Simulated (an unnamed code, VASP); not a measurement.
**Ge5P in VASP and in the unnamed code**

The input INCAR:

```
SYSTEM = Ge5P
PREC     = Accurate       ! precision mode
ENCUT    = 520            ! plane-wave cutoff, eV
EDIFF    = 1E-6           ! SCF threshold, eV
ISMEAR   = 0              ! smearing method
SIGMA    = 0.1            ! smearing width, eV
LREAL    = .FALSE.        ! projectors in reciprocal space
LASPH    = .TRUE.         ! aspherical terms in the spheres
NELM     = 100            ! most SCF steps
ALGO     = Normal         ! electronic algorithm
ISIF     = 2              ! what is computed and relaxed
LWAVE    = .FALSE.        ! write WAVECAR
LCHARG   = .FALSE.        ! write CHGCAR
GGA      = PE             ! functional
NBANDS   = 46             ! bands
```

File KPOINTS:

```
Automatic mesh
0
G
  4 4 4
  0 0 0
```

File POSCAR:

```
Ge5P
1.0
    0.0000000000      3.9933125600      3.9933125600
    3.9933125600      0.0000000000      3.9933125600
    3.9933125600      3.9933125600      0.0000000000
Ge P
5 1
Direct
    0.2500000000      0.2500000000      0.2500000000
    0.1295901500      0.6234699500      0.6234699500
    0.6234699500      0.6234699500      0.6234699500
    0.6234699500      0.6234699500      0.1295901500
    0.6234699500      0.1295901500      0.6234699500
    0.0000000000      0.0000000000      0.0000000000
```

Input for the unnamed code:

```yaml
crystal:
  lattice:
    - [0.0, 3.99331256, 3.99331256]
    - [3.99331256, 0.0, 3.99331256]
    - [3.99331256, 3.99331256, 0.0]
  atoms:
    - { symbol: Ge, position: [0.25, 0.25, 0.25] }
    - { symbol: Ge, position: [0.12959015, 0.62346995, 0.62346995] }
    - { symbol: Ge, position: [0.62346995, 0.62346995, 0.62346995] }
    - { symbol: Ge, position: [0.62346995, 0.62346995, 0.12959015] }
    - { symbol: Ge, position: [0.62346995, 0.12959015, 0.62346995] }
    - { symbol: P, position: [0.0, 0.0, 0.0] }
basis:
  ecutwfc: 420
kpoints:
  mp_grid: { grid: [4, 4, 4] }
hamiltonian:
  xc: pbe
scf:
  occupations: { method: gaussian, width: 0.1 }
  lower_state_search: "off"
output:
  forces: true
  stress: true
  eigenvalues: true
```

Change from the starting cell: species swapped into the ZrNi5 type (F-43m, No. 216).

Alike in both runs: task single point; functional PBE; k mesh 4 × 4 × 4; occupations gaussian, width 0.1 eV; no spin polarisation.

|  | VASP | unnamed code |
| --- | --- | --- |
| version | VASP 6.6.1 | unnamed code |
| potentials or method | VASP PAW PBE potentials, release 64 (Ge_d, P) | scalar-relativistic, plane waves, PAW |
| plane-wave cutoff (eV) | 520 | 420 |
| valence electrons in the cell | 75 | 75 |

```csv
,VASP,unnamed code,unnamed code less VASP
gap on the k mesh at the Fermi level (eV),none,none,-
pressure (GPa),-3.7,-3.7,0.00
rms of the force components (eV/Å),0.082,0.081,-0.0006
```

Atom by atom the forces differ by 0.001 eV/Å (rms over components). A gap of «none» marks a metal or a gap that the smearing closes.

Time and hardware:

|  | VASP | unnamed code |
| --- | --- | --- |
| wall time | not given | 7.7 s |
| run on | 1 core | 1 thread |
| processor | Intel Xeon 6975P-C (Granite Rapids) | Intel Xeon at 2.5 GHz (Skylake/Cascade Lake) |
| launch command | `mpirun -np 1 vasp_std > vasp.out` | `dft run input.yaml --threads 1 --pin off --max-ram 2560MiB --backend cpu --events-out ev --progress --plain --runs-dir out` |

Each time is that of a single run on a host shared with other jobs, which can slow it. A time includes anything else that the run computed. The unnamed code was a development build.
